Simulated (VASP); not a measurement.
# In3Sb2As (P3m1) in VASP: single point with PBE

Aim: the single point of In3Sb2As with PBE.

Everything below comes from runs of VASP 6.6.1. Logs are shortened: lines on timing, memory, paths and dates and some standing lists are left out, and cuts for length are marked.

## (1) The cell of the first run

The structure is trigonal, space group P3m1 (No. 156). The conventional cell has a = 5.114 Å, b = 5.114 Å, c = 6.966 Å, α = 90.00°, β = 90.00°, γ = 120.00°. Within 4.0 Å of In (site symmetry 3m) lie 3 As at 3.05 Å and 6 Sb at 3.20 to 3.51 Å and 5 In at 3.26 to 3.76 Å. In (site symmetry 3m) has 6 Sb at 3.25 to 3.85 Å and 5 In at 3.26 to 3.71 Å and 3 As at 3.87 Å within 4.3 Å. Within 4.1 Å of In (site symmetry 3m) lie 2 As at 3.08 to 3.89 Å and 6 Sb at 3.15 to 4.03 Å and 6 In at 3.26 to 3.76 Å. Sb (site symmetry 3m) has 2 Sb at 3.13 to 3.84 Å and 9 In at 3.15 to 3.85 Å and 3 As at 3.56 Å within 4.1 Å. Within 4.1 Å of Sb (site symmetry 3m) lie 2 Sb at 3.13 to 3.84 Å and 3 As at 3.17 Å and 9 In at 3.25 to 4.03 Å. Within 4.0 Å of As (site symmetry 3m) lie 8 In at 3.05 to 3.89 Å and 6 Sb at 3.17 to 3.56 Å.

The cell was generated, and may not be a known phase.

## (2) Single point, PBE

The input, INCAR:

```
PREC = Accurate ; ENCUT = 500
EDIFF = 1E-6 ; ISMEAR = 0
SIGMA = 0.2 ; LREAL = F
LASPH = T ; NELM = 120
ALGO = Normal ; ISIF = 2
LWAVE = F ; LCHARG = F
GGA = PE ; NBANDS = 36
GGA_COMPAT = F
```

The input, KPOINTS:

```
regular mesh
0
Gamma
  4 4 2
```

The input, POSCAR:

```
In3Sb2As
1.0
    5.1141487575      0.0000000000      0.0000000000
   -2.5570743788      4.4289827427      0.0000000000
    0.0000000000      0.0000000000      6.9663101847
In Sb As
3 2 1
Direct
    0.3333333333      0.6666666667     -0.0560791965
    0.3333333333      0.6666666667      0.4115148063
    0.0000000000      0.0000000000      0.6097670825
    0.6666666667      0.3333333333      0.7672930733
    0.6666666667      0.3333333333      0.2159339171
    0.0000000000      0.0000000000      1.0515713174
```

Potentials or basis: VASP PAW PBE potentials, release 64 (In_d, Sb, As).

On the command line:

```
$ cat potpaw_PBE.64/In_d/POTCAR potpaw_PBE.64/Sb/POTCAR potpaw_PBE.64/As/POTCAR > POTCAR
$ mpirun -np 1 vasp_std > vasp.out
```

OUTCAR:

```text
PREC = Accurate
   ENCUT = 500
   EDIFF = 1E-6
   ISMEAR = 0
   LREAL = F
   LASPH = T
   NELM = 120
   ISIF = 2
   GGA = PE

 ion  position               nearest neighbor table
   1  0.333  0.667  0.944-   6 3.05   6 3.05   6 3.05   4 3.20   4 3.20   4 3.20   2 3.26   5 3.51
                             5 3.51   5 3.51   2 3.71   3 3.76   3 3.76   3 3.76
   2  0.333  0.667  0.412-   5 3.25   5 3.25   5 3.25   1 3.26   3 3.26   3 3.26   3 3.26   1 3.71
                             4 3.85   4 3.85   4 3.85
   3  0.000  0.000  0.610-   6 3.08   4 3.15   4 3.15   4 3.15   2 3.26   2 3.26   2 3.26   1 3.76
                             1 3.76   1 3.76
   4  0.667  0.333  0.767-   5 3.13   3 3.15   3 3.15   3 3.15   1 3.20   1 3.20   1 3.20   2 3.85
                             2 3.85   2 3.85
   5  0.667  0.333  0.216-   4 3.13   6 3.17   6 3.17   6 3.17   2 3.25   2 3.25   2 3.25   1 3.51
                             1 3.51   1 3.51
   6  0.000  0.000  0.052-   1 3.05   1 3.05   1 3.05   3 3.08   5 3.17   5 3.17   5 3.17

  LATTYP: Found a hexagonal cell.
 ALAT       =     5.1141487575
 C/A-ratio  =     1.3621641675

  Lattice vectors:

 A1 = (   5.1141487575,   0.0000000000,   0.0000000000)
 A2 = (  -2.5570743788,   4.4289827427,   0.0000000000)
 A3 = (   0.0000000000,   0.0000000000,   6.9663101847)

Analysis of symmetry for initial positions (statically):
=====================================================================
 Subroutine PRICEL returns:
 Original cell was already a primitive cell.

 Routine SETGRP: Setting up the symmetry group for a
 hexagonal supercell.

 Subroutine GETGRP returns: Found  6 space group operations
 (whereof  6 operations were pure point group operations)
 out of a pool of 24 trial point group operations.

The static configuration has the point symmetry C_3v.

Analysis of symmetry for dynamics (positions and initial velocities):
=====================================================================
 Subroutine PRICEL returns:
 Original cell was already a primitive cell.

 Routine SETGRP: Setting up the symmetry group for a
 hexagonal supercell.

 Subroutine GETGRP returns: Found  6 space group operations
 (whereof  6 operations were pure point group operations)
 out of a pool of 24 trial point group operations.

The dynamic configuration has the point symmetry C_3v.

 Subroutine INISYM returns: Found  6 space group operations
 (whereof  6 operations are pure point group operations),
 and found     1 'primitive' translations

----------------------------------------------------------------------------------------

                                     Primitive cell

  volume of cell :     157.7902

  direct lattice vectors                    reciprocal lattice vectors
     5.114148757  0.000000000  0.000000000     0.195535963  0.112892741  0.000000000
    -2.557074379  4.428982743  0.000000000     0.000000000  0.225785481  0.000000000
     0.000000000  0.000000000  6.966310185     0.000000000  0.000000000  0.143548015

  length of vectors
     5.114148757  5.114148758  6.966310185     0.225785481  0.225785481  0.143548015

  position of ions in fractional coordinates (direct lattice)
     0.333333333  0.666666667  0.943920803
     0.333333333  0.666666667  0.411514806
     0.000000000  0.000000000  0.609767082
     0.666666667  0.333333333  0.767293073
     0.666666667  0.333333333  0.215933917
     0.000000000  0.000000000  0.051571317

  ion indices of the primitive-cell ions
   primitive index   ion index
                 1           1
                 2           2
                 3           3
                 4           4
                 5           5
                 6           6

----------------------------------------------------------------------------------------

 KPOINTS: regular mesh

Automatic generation of k-mesh.
 Grid dimensions read from file:
 generate k-points for:    4    4    2

 Generating k-lattice:

  Cartesian coordinates                     Fractional coordinates (reciprocal lattice)
     0.048883991  0.028223185  0.000000000     0.250000000  0.000000000  0.000000000
     0.000000000  0.056446370  0.000000000     0.000000000  0.250000000  0.000000000
     0.000000000  0.000000000  0.071774008     0.000000000  0.000000000  0.500000000

  Length of vectors
     0.056446370  0.056446370  0.071774008

  Shift w.r.t. Gamma in fractional coordinates (k-lattice)
     0.000000000  0.000000000  0.000000000

 Subroutine IBZKPT returns following result:
 ===========================================

 Found      8 irreducible k-points:

 Following reciprocal coordinates:
            Coordinates               Weight
  0.000000  0.000000  0.000000      1.000000
  0.250000  0.000000  0.000000      6.000000
  0.500000  0.000000  0.000000      3.000000
  0.250000  0.250000  0.000000      6.000000
  0.000000  0.000000  0.500000      1.000000
  0.250000  0.000000  0.500000      6.000000
  0.500000  0.000000  0.500000      3.000000
  0.250000  0.250000  0.500000      6.000000
   k-points           NKPTS =      8   k-points in BZ     NKDIM =      8   number of bands    NBANDS=     36
   number of dos      NEDOS =    301   number of ions     NIONS =      6
   total plane-waves  NPLWV =  86400
   dimension x,y,z NGX =    40 NGY =   40 NGZ =   54
   dimension x,y,z NGXF=    80 NGYF=   80 NGZF=  108
   ions per type =               3   2   1
   NGX,Y,Z   is equivalent  to a cutoff of  13.00, 13.00, 12.89 a.u.
   NGXF,Y,Z  is equivalent  to a cutoff of  26.01, 26.01, 25.77 a.u.
 SYSTEM =  unknown system
   PREC   = accura    normal or accurate (medium, high low for compatibility)
   ISTART =      0    job   : 0-new  1-cont  2-samecut
   ICHARG =      2    charge: 1-file 2-atom 10-const
   ISPIN  =      1    spin polarized calculation?
   LNONCOLLINEAR =      F non collinear calculations
   LSORBIT =      F    spin-orbit coupling
   LASPH  =      T    aspherical Exc in radial PAW
   ENCUT  =  500.0 eV  36.75 Ry    6.06 a.u.   9.32  9.32 12.70*2*pi/ulx,y,z
   NELM   =    120;   NELMIN=  2; NELMDL= -5     # of ELM steps
   EDIFF  = 0.1E-05   stopping-criterion for ELM
   LREAL  =      F    real-space projection
   EDIFFG = 0.1E-04   stopping-criterion for IOM
   NSW    =      0    number of steps for IOM
   IBRION =     -1    ionic relax: 0-MD 1-quasi-New 2-CG
   NFREE  =      0    steps in history (QN), initial steepest desc. (CG)
   ISIF   =      2    stress and relaxation
   ISYM   =      2    0-nonsym 1-usesym 2-fastsym
   POTIM  = 0.5000    time-step for ionic-motion
   TEBEG  =    0.0;   TEEND  =   0.0 temperature during run
   PSTRESS=    0.0 pullay stress
   NELECT =      54.0000    total number of electrons
   NUPDOWN=      -1.0000    fix difference up-down
   EMIN   =  10.00;   EMAX   =-10.00  energy-range for DOS
   EFERMI =   0.00;   METHOD = LEGACY
   ISMEAR =     0;   SIGMA  =   0.20  broadening in eV -4-tet -1-fermi 0-gaus
   EFERMI_NEDOS =   21; number of points for ismear=-14 and -15
   IALGO  =     38    algorithm
   IMIX   =      4    mixing-type and parameters
     AMIX     =   0.40;   BMIX     =  1.00
     AMIX_MAG =   1.60;   BMIX_MAG =  1.00
  volume/ion in A,a.u.               =      26.30       177.47
  Fermi-wavevector in a.u.,A,eV,Ry     =   1.145107  2.163938 17.840909  1.311270
  Thomas-Fermi vector in A             =   2.281797
   LORBIT       =      0    0 simple, 1 ext, 2 COOP (PROOUT), +10 PAW based schemes
   GGA     = PE    functional components
   LHFCALC =     F    Hartree Fock is set to
   AEXX    =    0.0000 exact exchange contribution
   IVDW    =     0    specifies the selected vdW correction
   LEPSILON=     F    determine dielectric tensor
   LRPA    =     F    only Hartree local field effects (RPA)
 non-spin polarized calculation
 Gauss-broadening in eV      SIGMA  =   0.20
  energy-cutoff  :      500.00
  volume of cell :      157.79
 maximum number of plane-waves:      4057
 NGX is ok and might be reduce to    40

 number of electron      53.9999997 magnetization

 Free energy of the ion-electron system (eV)
  ---------------------------------------------------
  ext. energy  EPLUGINS =         0.00000000
  ---------------------------------------------------
  free energy    TOTEN  =       -20.15554600 eV

  energy without entropy =      -20.11731944  energy(sigma->0) =      -20.13643272

 E-fermi :   7.1058     XC(G=0): -10.0916

 val. band max:        7.1029334449   @ k =   0.2500   0.0000   0.5000
 cond. band min:       7.2340534988   @ k =   0.0000   0.0000   0.0000
 fundamental gap:      0.1311200539
 Fermi energy:         7.1058229868

 k-point     1 :       0.0000    0.0000    0.0000
  band No.  band energies     occupation
      1      -7.4993      2.00000
      2      -7.4880      2.00000
      3      -7.4880      2.00000
      4      -7.4195      2.00000
      5      -7.4195      2.00000
      6      -7.3676      2.00000
[... 28 lines left out ...]
     35       9.4494      0.00000
     36      10.6281      0.00000

 k-point     2 :       0.2500    0.0000    0.0000
  band No.  band energies     occupation
      1      -7.5000      2.00000
      2      -7.4828      2.00000
      3      -7.4774      2.00000
      4      -7.4063      2.00000
      5      -7.4046      2.00000
      6      -7.3860      2.00000
[... 28 lines left out ...]
     35      11.2259      0.00000
     36      12.3578      0.00000

 k-point     3 :       0.5000    0.0000    0.0000
  band No.  band energies     occupation
      1      -7.4868      2.00000
      2      -7.4732      2.00000
      3      -7.4640      2.00000
      4      -7.4343      2.00000
      5      -7.4021      2.00000
      6      -7.3678      2.00000
[... 28 lines left out ...]
     35      12.2088      0.00000
     36      12.5923      0.00000
[... 118 lines left out ...]
 k-point     7 :       0.5000    0.0000    0.5000
  band No.  band energies     occupation
      1      -7.4729      2.00000
      2      -7.4620      2.00000
      3      -7.4205      2.00000
      4      -7.4104      2.00000
      5      -7.3899      2.00000
      6      -7.3799      2.00000
[... 28 lines left out ...]
     35      11.6902      0.00000
     36      12.1786      0.00000

 k-point     8 :       0.2500    0.2500    0.5000
  band No.  band energies     occupation
      1      -7.4935      2.00000
      2      -7.4491      2.00000
      3      -7.4154      2.00000
      4      -7.3986      2.00000
      5      -7.3886      2.00000
      6      -7.3730      2.00000
[... 28 lines left out ...]
     35      11.9772      0.00000
     36      12.8047      0.00000

------------------------ aborting loop because EDIFF is reached ----------------------------------------

  FORCE on cell =-STRESS in cart. coord.  units (eV):
  Direction    XX          YY          ZZ          XY          YZ          ZX
  --------------------------------------------------------------------------------------
  -------------------------------------------------------------------------------------
  Total        0.2368239      0.2368239      0.2034061     -0.0000000      0.0000000      0.0000000
  in kB        2.4046724      2.4046724      2.0653538     -0.0000000      0.0000000      0.0000000
  external PRESSURE =       2.2915662 kB  Pullay stress =       0.0000000 kB

 VOLUME and BASIS-vectors are now :
 -----------------------------------------------------------------------------
  energy-cutoff  :      500.00
  volume of cell :      157.79
      direct lattice vectors                 reciprocal lattice vectors
     5.114148757  0.000000000  0.000000000     0.195535963  0.112892741  0.000000000
    -2.557074379  4.428982743  0.000000000     0.000000000  0.225785481  0.000000000
     0.000000000  0.000000000  6.966310185     0.000000000  0.000000000  0.143548015

 POSITION                                       TOTAL-FORCE (eV/Angst)
 -----------------------------------------------------------------------------------
     -0.00000      2.95266      6.57565         0.000000     -0.000000      0.042216
     -0.00000      2.95266      2.86674        -0.000000     -0.000000     -0.060135
      0.00000      0.00000      4.24783         0.000000     -0.000000     -0.016517
      2.55707      1.47633      5.34520        -0.000000      0.000000     -0.035164
      2.55707      1.47633      1.50426        -0.000000     -0.000000      0.007422
      0.00000      0.00000      0.35926        -0.000000      0.000000      0.062177
 -----------------------------------------------------------------------------------
    total drift:                               -0.000000     -0.000000      0.000906

  FREE ENERGIE OF THE ION-ELECTRON SYSTEM (eV)
  ---------------------------------------------------
  free  energy   TOTEN  =       -20.1555459965 eV

  energy  without entropy=      -20.1173194390  energy(sigma->0) =      -20.13643272
```

Run time: 83 s. Hardware: 1 thread of Intel Xeon (Emerald Rapids), shared host; peak memory 0.29 GiB.

Results:

- Free energy: -20.1555 eV
- Pressure: 0.2 GPa
- Largest force: 0.062 eV/Å
- Band gap on the k mesh: zero (bands 27 and 28 overlap by 2.13 eV)

Forces in eV/Å, atoms in the order of the input:
```
In   0.000  0.000  0.042
In   0.000  0.000 -0.060
In   0.000  0.000 -0.017
Sb   0.000  0.000 -0.035
Sb   0.000  0.000  0.007
As   0.000  0.000  0.062
```

Caveat: the k points lie up to 0.45 Å⁻¹ apart, too coarse for converged energies and pressures of a metal; spin-orbit coupling is left out, which moves the levels of the heavy elements.

The gap in the log of VASP goes by the Fermi energy; the results here count the filled bands.